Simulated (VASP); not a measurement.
Li: single point with PBE

Li:

```
Li
1.0
     1.52547   -2.64288    0.00000
     1.52547    2.64288    0.00000
     0.00000    0.00000    5.01525
Li
2
Direct
  0.83321 0.16679 0.75000
  0.16679 0.83321 0.25000
```

This isn't the form of Li at room conditions, which is bcc.

| Item | Value |
| --- | --- |
| Program | VASP 6.6.1 |
| Task | single point |
| Functional | PBE |
| Potentials or basis | VASP PAW PBE potentials, release 64 (Li_sv) |
| Cutoff | 520 eV |
| k mesh | 20 × 20 × 12 |
| Occupations | gaussian, width 0.1 eV |
| Spin | no spin polarisation |

* Band gap on the k mesh: zero (bands 3 and 4 overlap by 4.49 eV)

Levels at points of the mesh, in eV from the Fermi level:
```tsv
k point	band 1	band 2	band 3	band 4	band 5	band 6
(0.00, 0.00, 0.00)	-46.53	-46.51	-3.57	-0.05	2.88	12.55
(0.50, 0.00, 0.00)	-46.51	-46.50	-0.07	1.05	4.68	5.83
(0.50, 0.50, 0.00)	-46.51	-46.50	-0.08	1.05	4.68	5.83
(0.00, 0.00, 0.50)	-46.52	-46.52	-2.46	-2.46	7.89	7.89
(0.50, 0.00, 0.50)	-46.50	-46.50	0.69	0.69	3.52	3.52
(0.50, 0.50, 0.50)	-46.50	-46.50	0.68	0.68	3.51	3.51
```

Run time: 2.8 min on 1 thread of Intel(R) Xeon(R) Platinum 8559C (Emerald Rapids) (shared host), peak memory 0.33 GiB.
